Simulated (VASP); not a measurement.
# Tm3ZrO (Pm-3m) in VASP: a series of runs

Tm3ZrO is run at these levels: PBE; tasks: single point, relaxation of cell and atoms.

All numbers are computed with VASP 6.6.1; they aren't measurements. Logs are shortened: lines on timing, memory, paths and dates and some standing lists are left out, and cuts for length are marked.

**1. The cell of the first run**

It takes space group Pm-3m (No. 221, cubic). The conventional cell has a = 4.558 Å, b = 4.558 Å, c = 4.558 Å, α = 90.00°, β = 90.00°, γ = 90.00°. Within 3.0 Å of Tm (site symmetry 4/mmm) lie 2 O at 2.28 Å. Within 4.2 Å of Zr (site symmetry m-3m) lie 12 Tm at 3.22 Å and 8 O at 3.95 Å. O (site symmetry m-3m) has 6 Tm at 2.28 Å within 3.0 Å.

The cell was built from a structure type or drawn by symmetry, and may not be a known phase.

**2. Single point, PBE**

Contents of INCAR:

```
PREC = Accurate
ENCUT = 600
EDIFF = 1E-6
ISMEAR = 0
SIGMA = 0.1
LREAL = F
LASPH = T
NELM = 200
ALGO = Normal
ISIF = 2
LWAVE = F
LCHARG = F
GGA = PE
NBANDS = 30
GGA_COMPAT = F
LMAXMIX = 6
```

Contents of KPOINTS:

```
Automatic mesh
0
Gamma
  4 4 4
```

Contents of POSCAR:

```
Tm3ZrO
1.0
    4.5577646500      0.0000000000      0.0000000000
    0.0000000000      4.5577646500      0.0000000000
    0.0000000000      0.0000000000      4.5577646500
Tm Zr O
3 1 1
Direct
    0.5000000000      0.5000000000      0.0000000000
    0.0000000000      0.5000000000      0.5000000000
    0.5000000000      0.0000000000      0.5000000000
    0.0000000000      0.0000000000      0.0000000000
    0.5000000000      0.5000000000      0.5000000000
```

Potentials or basis: VASP PAW PBE potentials, release 64 (Tm_3, Zr_sv, O), 4f in core.

Run with:

```bash
> cat potpaw_PBE.64/Tm_3/POTCAR potpaw_PBE.64/Zr_sv/POTCAR potpaw_PBE.64/O/POTCAR > POTCAR
> mpirun -np 1 vasp_std > vasp.out
```

OUTCAR:

```text
PREC = Accurate
   ENCUT = 600
   EDIFF = 1E-6
   ISMEAR = 0
   LREAL = F
   LASPH = T
   NELM = 200
   ISIF = 2
   GGA = PE

 ion  position               nearest neighbor table
   1  0.500  0.500  0.000-   5 2.28   5 2.28   4 3.22   2 3.22   2 3.22   3 3.22   3 3.22   3 3.22
                             4 3.22   3 3.22   2 3.22   4 3.22   2 3.22   4 3.22
   2  0.000  0.500  0.500-   5 2.28   5 2.28   4 3.22   1 3.22   1 3.22   4 3.22   3 3.22   4 3.22
                             4 3.22   1 3.22   3 3.22   3 3.22   1 3.22   3 3.22
   3  0.500  0.000  0.500-   5 2.28   5 2.28   4 3.22   1 3.22   1 3.22   4 3.22   1 3.22   2 3.22
                             2 3.22   1 3.22   2 3.22   4 3.22   4 3.22   2 3.22
   4  0.000  0.000  0.000-   1 3.22   2 3.22   3 3.22   2 3.22   3 3.22   1 3.22   2 3.22   2 3.22
                             1 3.22   3 3.22   3 3.22   1 3.22
   5  0.500  0.500  0.500-   1 2.28   2 2.28   3 2.28   1 2.28   3 2.28   2 2.28

  LATTYP: Found a simple cubic cell.
 ALAT       =     4.5577646500

  Lattice vectors:

 A1 = (   4.5577646500,   0.0000000000,   0.0000000000)
 A2 = (   0.0000000000,   4.5577646500,   0.0000000000)
 A3 = (   0.0000000000,   0.0000000000,   4.5577646500)

Analysis of symmetry for initial positions (statically):
=====================================================================
 Subroutine PRICEL returns:
 Original cell was already a primitive cell.

 Routine SETGRP: Setting up the symmetry group for a
 simple cubic supercell.

 Subroutine GETGRP returns: Found 48 space group operations
 (whereof 48 operations were pure point group operations)
 out of a pool of 48 trial point group operations.

The static configuration has the point symmetry O_h .

Analysis of symmetry for dynamics (positions and initial velocities):
=====================================================================
 Subroutine PRICEL returns:
 Original cell was already a primitive cell.

 Routine SETGRP: Setting up the symmetry group for a
 simple cubic supercell.

 Subroutine GETGRP returns: Found 48 space group operations
 (whereof 48 operations were pure point group operations)
 out of a pool of 48 trial point group operations.

The dynamic configuration has the point symmetry O_h .

 Subroutine INISYM returns: Found 48 space group operations
 (whereof 48 operations are pure point group operations),
 and found     1 'primitive' translations

----------------------------------------------------------------------------------------

                                     Primitive cell

  volume of cell :      94.6794

  direct lattice vectors                    reciprocal lattice vectors
     4.557764650  0.000000000  0.000000000     0.219405800  0.000000000  0.000000000
     0.000000000  4.557764650  0.000000000     0.000000000  0.219405800  0.000000000
     0.000000000  0.000000000  4.557764650     0.000000000  0.000000000  0.219405800

  length of vectors
     4.557764650  4.557764650  4.557764650     0.219405800  0.219405800  0.219405800

  position of ions in fractional coordinates (direct lattice)
     0.500000000  0.500000000  0.000000000
     0.000000000  0.500000000  0.500000000
     0.500000000  0.000000000  0.500000000
     0.000000000  0.000000000  0.000000000
     0.500000000  0.500000000  0.500000000

  ion indices of the primitive-cell ions
   primitive index   ion index
                 1           1
                 2           2
                 3           3
                 4           4
                 5           5

----------------------------------------------------------------------------------------

 KPOINTS: Automatic mesh

Automatic generation of k-mesh.
 Grid dimensions read from file:
 generate k-points for:    4    4    4

 Generating k-lattice:

  Cartesian coordinates                     Fractional coordinates (reciprocal lattice)
     0.054851450  0.000000000  0.000000000     0.250000000  0.000000000  0.000000000
     0.000000000  0.054851450  0.000000000     0.000000000  0.250000000  0.000000000
[... 50 lines left out ...]
  free energy    TOTEN  =       -31.96184174 eV

  energy without entropy =      -31.93141025  energy(sigma->0) =      -31.94662599

 E-fermi :   5.8009     XC(G=0): -11.3084

 val. band max:        5.7652943237   @ k =   0.5000   0.2500   0.0000
 cond. band min:       5.8691223077   @ k =   0.5000   0.5000   0.0000
 fundamental gap:      0.1038279839
 Fermi energy:         5.8009275920

 k-point     1 :       0.0000    0.0000    0.0000
  band No.  band energies     occupation
      1     -42.4105      2.00000
      2     -20.5943      2.00000
      3     -20.5943      2.00000
      4     -20.5943      2.00000
      5     -19.4033      2.00000
      6     -19.4033      2.00000
[... 22 lines left out ...]
     29      10.0952      0.00000
     30      10.3843      0.00000

 k-point     2 :       0.2500    0.0000    0.0000
  band No.  band energies     occupation
      1     -42.4105      2.00000
      2     -20.5705      2.00000
      3     -20.5705      2.00000
      4     -20.5633      2.00000
      5     -19.4370      2.00000
      6     -19.3687      2.00000
[... 22 lines left out ...]
     29       9.0388      0.00000
     30       9.5266      0.00000

 k-point     3 :       0.5000    0.0000    0.0000
  band No.  band energies     occupation
      1     -42.4105      2.00000
      2     -20.5460      2.00000
      3     -20.5460      2.00000
      4     -20.5313      2.00000
      5     -19.4533      2.00000
      6     -19.3298      2.00000
[... 22 lines left out ...]
     29       9.3532      0.00000
     30       9.9334      0.00000

 k-point     4 :       0.2500    0.2500    0.0000
  band No.  band energies     occupation
      1     -42.4104      2.00000
      2     -20.5825      2.00000
      3     -20.5504      2.00000
      4     -20.5428      2.00000
      5     -19.7200      2.00000
      6     -19.3165      2.00000
[... 154 lines left out ...]
     29       8.4620      0.00000
     30       9.0166      0.00000

 k-point     9 :       0.5000    0.5000    0.2500
  band No.  band energies     occupation
      1     -42.4099      2.00000
      2     -20.6134      2.00000
      3     -20.6134      2.00000
      4     -20.5836      2.00000
      5     -20.3719      2.00000
      6     -19.1790      2.00000
[... 22 lines left out ...]
     29       8.4759      0.00000
     30       9.3681      0.00000

 k-point    10 :       0.5000    0.5000    0.5000
  band No.  band energies     occupation
      1     -42.4095      2.00000
      2     -20.6471      2.00000
      3     -20.6471      2.00000
      4     -20.6471      2.00000
      5     -20.5841      2.00000
      6     -19.1063      2.00000
[... 22 lines left out ...]
     29       7.9735      0.00000
     30      10.5967      0.00000

------------------------ aborting loop because EDIFF is reached ----------------------------------------

  FORCE on cell =-STRESS in cart. coord.  units (eV):
  Direction    XX          YY          ZZ          XY          YZ          ZX
  --------------------------------------------------------------------------------------
  -------------------------------------------------------------------------------------
  Total        7.7666786      7.7666786      7.7666786      0.0000000     -0.0000000      0.0000000
  in kB      131.4287056    131.4287056    131.4287056      0.0000000     -0.0000000      0.0000000
  external PRESSURE =     131.4287056 kB  Pullay stress =       0.0000000 kB

 VOLUME and BASIS-vectors are now :
 -----------------------------------------------------------------------------
  energy-cutoff  :      600.00
  volume of cell :       94.68
      direct lattice vectors                 reciprocal lattice vectors
     4.557764650  0.000000000  0.000000000     0.219405800  0.000000000  0.000000000
     0.000000000  4.557764650  0.000000000     0.000000000  0.219405800  0.000000000
     0.000000000  0.000000000  4.557764650     0.000000000  0.000000000  0.219405800

 POSITION                                       TOTAL-FORCE (eV/Angst)
 -----------------------------------------------------------------------------------
      2.27888      2.27888      0.00000         0.000000      0.000000      0.000000
      0.00000      2.27888      2.27888         0.000000      0.000000      0.000000
      2.27888      0.00000      2.27888         0.000000      0.000000      0.000000
      0.00000      0.00000      0.00000         0.000000      0.000000      0.000000
      2.27888      2.27888      2.27888         0.000000      0.000000      0.000000
 -----------------------------------------------------------------------------------
    total drift:                                0.000000      0.000000      0.000000

  FREE ENERGIE OF THE ION-ELECTRON SYSTEM (eV)
  ---------------------------------------------------
  free  energy   TOTEN  =       -31.9618417382 eV

  energy  without entropy=      -31.9314102485  energy(sigma->0) =      -31.94662599
```

Wall time 21 s (1 thread of Intel Xeon 6975P-C (Granite Rapids), shared host); peak memory 0.22 GiB.

What came out:

| Quantity | Value |
| --- | --- |
| Free energy | -31.9618 eV |
| Pressure | 13.1 GPa |
| Band gap on the k mesh | zero (an odd number of electrons rules out a gap without spin polarisation) |

Caveat: the cell stands under pressure; spin-orbit coupling is left out, which moves the levels of the heavy elements; the 4f electrons are frozen in the core, so they carry no moment and show no levels; an odd number of electrons without spin polarisation forces a metal; a magnetic or distorted state may lie lower; the run has no spin polarisation. With open d or f shells a metallic result of PBE can be an artefact of self-interaction; +U or a hybrid may open a gap.

**3. Single point, PBE**

This run uses another cell than the first one, of 21.34 Å³/atom.

Contents of INCAR:

```
SYSTEM = Tm3ZrO
ALGO     = Normal         ! electronic algorithm
EDIFF    = 1E-6           ! SCF threshold, eV
ENCUT    = 600            ! plane-wave cutoff, eV
GGA      = PE             ! functional
GGA_COMPAT= .FALSE.      
ISIF     = 2              ! what is computed and relaxed
ISMEAR   = 0              ! smearing method
LASPH    = .TRUE.         ! aspherical terms in the spheres
LCHARG   = .FALSE.        ! write CHGCAR
LMAXMIX  = 6              ! l up to which the mixer works
LREAL    = .FALSE.        ! projectors in reciprocal space
LWAVE    = .FALSE.        ! write WAVECAR
NBANDS   = 30             ! bands
NELM     = 200            ! most SCF steps
PREC     = Accurate       ! precision mode
SIGMA    = 0.1            ! smearing width, eV
```

Contents of KPOINTS:

```
k-points
0
G
  4 4 4
  0 0 0
```

Edit POSCAR of step 2 so:

```diff
@@ -2,5 +2,5 @@
 1.0
-    4.5577646500      0.0000000000      0.0000000000
-    0.0000000000      4.5577646500      0.0000000000
-    0.0000000000      0.0000000000      4.5577646500
+    4.7428901834      0.0000000000      0.0000000000
+    0.0000000000      4.7428901834      0.0000000000
+    0.0000000000      0.0000000000      4.7428901834
 Tm Zr O
```

Potentials or basis: VASP PAW PBE potentials, release 64 (Tm_3, Zr_sv, O), 4f in core.

Run with:

```bash
> cat potpaw_PBE.64/Tm_3/POTCAR potpaw_PBE.64/Zr_sv/POTCAR potpaw_PBE.64/O/POTCAR > POTCAR
> mpirun -np 1 vasp_std > vasp.out
```

It took 29 s on 1 thread of Intel Xeon 6975P-C (Granite Rapids), shared host; peak memory 0.25 GiB.

The run converged. Its results:

* Free energy: -32.4510 eV
* Pressure: 0.9 GPa
* Band gap on the k mesh: zero (an odd number of electrons rules out a gap without spin polarisation)

Levels at points of the mesh, in eV from the Fermi level:
```
           k point  band 18  band 19  band 20  band 21  band 22  band 23  band 24  band 25  band 26  band 27
(0.00, 0.00, 0.00)    -4.58    -2.31    -2.31    -1.37    -1.37    -1.37     1.80     1.80     1.80     3.52
(0.50, 0.00, 0.00)    -3.05    -2.74    -1.09    -0.25     0.00     0.29     0.29     0.64     0.64     1.69
(0.50, 0.50, 0.00)    -1.70    -1.19    -1.17    -1.17     0.04     0.04     0.27     0.39     1.49     1.49
(0.50, 0.50, 0.50)    -2.34    -1.43    -1.43    -1.43     0.97     0.97     0.97     1.26     1.26     2.07
```

Caveat: spin-orbit coupling is left out, which moves the levels of the heavy elements; the 4f electrons are frozen in the core, so they carry no moment and show no levels; an odd number of electrons without spin polarisation forces a metal; a magnetic or distorted state may lie lower; the run has no spin polarisation. Spin polarisation is off, so any magnetic state and its effect on volume and gap are missing.

**4. Relaxation of cell and atoms, PBE**

Contents of INCAR:

```
ALGO = Normal ; EDIFF = 1E-7
EDIFFG = -0.04 ; ENCUT = 600
GGA = PE ; GGA_COMPAT = F
IBRION = 2 ; ISIF = 3
ISMEAR = 0 ; LASPH = T
LCHARG = F ; LMAXMIX = 6
LREAL = F ; LWAVE = F
NELM = 200 ; NELMIN = 4
NSW = 90 ; PREC = Accurate
SIGMA = 0.1
```

Contents of KPOINTS:

```
k-points
0
Gamma
  4 4 4
```

Edit POSCAR of step 3 so:

```diff
@@ -2,5 +2,5 @@
 1.0
-    4.7428901834      0.0000000000      0.0000000000
-    0.0000000000      4.7428901834      0.0000000000
-    0.0000000000      0.0000000000      4.7428901834
+    4.5577646500      0.0000000000      0.0000000000
+    0.0000000000      4.5577646500      0.0000000000
+    0.0000000000      0.0000000000      4.5577646500
 Tm Zr O
```

Run with:

```bash
> cat potpaw_PBE.64/Tm_3/POTCAR potpaw_PBE.64/Zr_sv/POTCAR potpaw_PBE.64/O/POTCAR > POTCAR
> mpirun -np 1 vasp_std > vasp.out
```

Wall time 68 s (1 thread of Intel Xeon 6975P-C (Granite Rapids), shared host); peak memory 0.23 GiB.

It converged, with:

```
Free energy                           : -32.4490 eV
Relaxed volume                        : 21.59 Å³/atom
Relaxed cell                          : a = 4.761 Å, b = 4.761 Å, c = 4.761 Å, α = 90.00°, β = 90.00°, γ = 90.00°
Space group after relaxing (to 0.1 Å) : Pm-3m (No. 221)
Energy gained by relaxing             : 97.4 meV/atom
Ionic steps                           : 3
Pressure after relaxing               : 0.0 GPa
Band gap on the k mesh                : zero (an odd number of electrons rules out a gap without spin polarisation)
```

The path:
| step | energy change (eV) | largest force (eV/Å) | pressure (GPa) | volume (Å³) |
| --- | --- | --- | --- | --- |
| 1 | 0.0000 | 0.0000 | 13.15 | 94.68 |
| 2 | -0.3006 | 0.0000 | -5.76 | 117.62 |
| 3 | -0.4872 | 0.0000 | -0.02 | 107.93 |

Final structure:
```xyz
5
Lattice="4.7612 0.0000 0.0000 0.0000 4.7612 0.0000 0.0000 0.0000 4.7612" Properties=species:S:1:pos:R:3 pbc="T T T"
Tm    2.3806    2.3806    0.0000
Tm    0.0000    2.3806    2.3806
Tm    2.3806    0.0000    2.3806
Zr    0.0000    0.0000    0.0000
O     2.3806    2.3806    2.3806
```

Levels at points of the mesh, in eV from the Fermi level:
```csv
k point,band 20,band 21,band 22,band 23,band 24,band 25
"(0.00, 0.00, 0.00)",-2.28,-1.34,-1.34,-1.34,1.79,1.79
"(0.50, 0.00, 0.00)",-1.07,-0.23,0.02,0.29,0.29,0.63
"(0.50, 0.50, 0.00)",-1.18,-1.18,0.04,0.04,0.27,0.39
"(0.50, 0.50, 0.50)",-1.42,-1.42,0.92,0.92,0.92,1.25
```

Caveat: spin-orbit coupling is left out, which moves the levels of the heavy elements; the 4f electrons are frozen in the core, so they carry no moment and show no levels; an odd number of electrons without spin polarisation forces a metal; a magnetic or distorted state may lie lower; the run has no spin polarisation. Spin polarisation is off, so any magnetic state and its effect on volume and gap are missing.

**5. Single point, PBE**

This run uses another cell than the first one, of 21.42 Å³/atom.

Contents of INCAR:

```
  ALGO = Normal
  EDIFF = 1E-6
  ENCUT = 600
  GGA = PE
  GGA_COMPAT = False
  ISIF = 2
  ISMEAR = 0
  LASPH = True
  LCHARG = True
  LELF = True
  LMAXMIX = 6
  LREAL = False
  LVHAR = True
  LWAVE = False
  NBANDS = 30
  NELM = 200
  PREC = Accurate
  SIGMA = 0.1
```

Contents of KPOINTS:

```
k-points
0
Gamma
  8 8 8
```

Edit POSCAR of step 4 so:

```diff
@@ -2,5 +2,5 @@
 1.0
-    4.5577646500      0.0000000000      0.0000000000
-    0.0000000000      4.5577646500      0.0000000000
-    0.0000000000      0.0000000000      4.5577646500
+    4.7487412851      0.0000000000      0.0000000000
+    0.0000000000      4.7487412851      0.0000000000
+    0.0000000000      0.0000000000      4.7487412851
 Tm Zr O
```

Run with:

```bash
> cat potpaw_PBE.64/Tm_3/POTCAR potpaw_PBE.64/Zr_sv/POTCAR potpaw_PBE.64/O/POTCAR > POTCAR
> mpirun -np 1 vasp_std > vasp.out
```

Wall time 2 min (1 thread of Intel Xeon 6975P-C (Granite Rapids), shared host); peak memory 0.32 GiB.

Results (log left out):

| Quantity | Value |
| --- | --- |
| Free energy | -32.4597 eV |
| Pressure | 0.6 GPa |
| Band gap on the k mesh | zero (an odd number of electrons rules out a gap without spin polarisation) |

Levels at points of the mesh, in eV from the Fermi level:
```csv
k point,band 21,band 22,band 23,band 24,band 25,band 26
"(0.00, 0.00, 0.00)",-1.35,-1.35,-1.35,1.80,1.80,1.80
"(0.50, 0.00, 0.00)",-0.25,0.03,0.30,0.30,0.63,0.63
"(0.50, 0.50, 0.00)",-1.17,0.04,0.04,0.26,0.40,1.50
"(0.50, 0.50, 0.50)",-1.43,0.96,0.96,0.96,1.24,1.24
```

Caveat: spin-orbit coupling is left out, which moves the levels of the heavy elements; the 4f electrons are frozen in the core, so they carry no moment and show no levels; an odd number of electrons without spin polarisation forces a metal; a magnetic or distorted state may lie lower; the run has no spin polarisation.

**6. Overview**

```csv
task,cell,k mesh,gap on the mesh (eV),pressure (GPa)
single point,"a = 4.558 Å, 5 atoms",4 × 4 × 4,none,13.1
single point,"a = 4.743 Å, 5 atoms",4 × 4 × 4,none,0.9
relaxation of cell and atoms,"relaxed from a = 4.558 Å, 5 atoms",4 × 4 × 4,none,0.0
single point,"a = 4.749 Å, 5 atoms",8 × 8 × 8,none,0.6
```

Alike in all rows: level PBE; potentials or basis VASP PAW PBE potentials, release 64 (Tm_3, Zr_sv, O), 4f in core; no spin polarisation; cutoff (eV) 600; smearing gaussian 0.1 eV.

Caveats: spin-orbit coupling is left out, which moves the levels of the heavy elements; the 4f electrons are frozen in the core, so they carry no moment and show no levels; an odd number of electrons without spin polarisation forces a metal; a magnetic or distorted state may lie lower; the run has no spin polarisation; the cell stands under pressure (at least some runs).

Absolute energies hang on the potentials; compare differences alone.
